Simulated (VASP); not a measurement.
Set up this calculation in VASP 6.6.1, as the native input.

- Task: single point
- Functional: PBE
- Potentials or basis: VASP PAW PBE potentials, release 64 (Te)
- Cutoff: 520 eV
- k mesh: 14 × 14 × 8
- Occupations: fermi-dirac, width 0.1 eV
- Spin: no spin polarisation
- Dipole correction: no
- Further INCAR settings: ALGO = Normal; EDIFF = 1e-06; NBANDS = 13

The structure of Te lies in POSCAR:

```
Te
1.0
    2.8605965652      0.0000000000      0.0000000000
   -1.4302982826      2.4773492955      0.0000000000
    0.0000000000      0.0000000000      4.4414253919
Te
2
Direct
    0.3333333333      0.6666666667      0.2500000000
    0.6666666667      0.3333333333      0.7500000000
```

This isn't the form of Te at room conditions, which is trigonal, of chains.

One way to write it, as run:

INCAR

```
SYSTEM = Te
PREC = Accurate
ENCUT = 520
EDIFF = 1E-6
ISMEAR = -1
SIGMA = 0.1
LREAL = .FALSE.
LASPH = .TRUE.
NELM = 60
ALGO = Normal
ISIF = 2
LWAVE = .FALSE.
LCHARG = .FALSE.
GGA = PE
NBANDS = 13
```

KPOINTS

```
Automatic mesh
0
G
  14 14 8
  0 0 0
```

Potentials or basis: VASP PAW PBE potentials, release 64 (Te).

Run with:

```bash
$ cat potpaw_PBE.64/Te/POTCAR > POTCAR
$ mpirun -np 1 vasp_std > vasp.out
```

Results of the run:

The pressure is 128.5 GPa. The band gap on the k mesh is zero (bands 6 and 7 overlap by 9.20 eV).

Caveat: the cell stands under pressure; spin-orbit coupling is left out, which moves the levels of the heavy elements.

It took 28 s on 1 thread of Intel Xeon 8481C, with other jobs on the host, peak memory 0.18 GiB.
